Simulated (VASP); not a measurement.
Here is a VASP 6.6.1 calculation.

File INCAR:

```
  PREC = Accurate
  ENCUT = 520
  EDIFF = 1E-6
  ISMEAR = -1
  SIGMA = 0.02
  LREAL = F
  LASPH = T
  NELM = 80
  ALGO = Normal
  ISIF = 2
  LWAVE = F
  LCHARG = T
  GGA = PE
  LELF = T
  LVHAR = T
  NBANDS = 45
```

File KPOINTS:

```
Automatic mesh
0
Gamma
  4 4 9
```

File POSCAR:

```
Si3N4
1.0
    7.6170000000      0.0000000000      0.0000000000
   -3.8085000000      6.5965155006      0.0000000000
    0.0000000000      0.0000000000      2.9425340000
Si N
6 8
Direct
    0.1743973659      0.7687485913      0.2500000000
    0.4056487746      0.1743973659      0.7500000000
    0.2312514087      0.4056487746      0.2500000000
    0.8256026341      0.2312514087      0.7500000000
    0.5943512254      0.8256026341      0.2500000000
    0.7687485913      0.5943512254      0.7500000000
    0.3333333333      0.6666666667      0.2500000000
    0.6666666667      0.3333333333      0.7500000000
    0.3299102904      0.0312030053      0.2500000000
    0.2987072852      0.3299102904      0.7500000000
    0.9687969947      0.2987072852      0.2500000000
    0.6700897096      0.9687969947      0.7500000000
    0.7012927148      0.6700897096      0.2500000000
    0.0312030053      0.7012927148      0.7500000000
```

Potentials or basis: VASP PAW PBE potentials, release 64 (Si, N).

Command:

```sh
$ cat potpaw_PBE.64/Si/POTCAR potpaw_PBE.64/N/POTCAR > POTCAR
$ mpirun -np 1 vasp_std > vasp.out
```

**Question.** Estimate the largest force.

**Answer.** 0.013 eV/Å.

**Question.** Estimate the pressure.

**Answer.** 1.2 GPa.

**Question.** What does it give for the band gap on the k mesh?

**Answer.** 4.11 eV (least direct gap 4.35 eV).

Stress tensor (GPa, compression positive):
```
 2.76  0.00  0.00
 0.00  2.76  0.00
 0.00  0.00 -1.89
```

Caveat: the cell differs from its parent crystal (z stretched by +1 %, then relaxed in part). A k mesh can miss the band edges.

The PBE single point behind this (14 atoms in its input) took 2.4 min of wall time on one MPI rank of Intel Xeon 8481C. The host was shared with other jobs, which can slow a run.
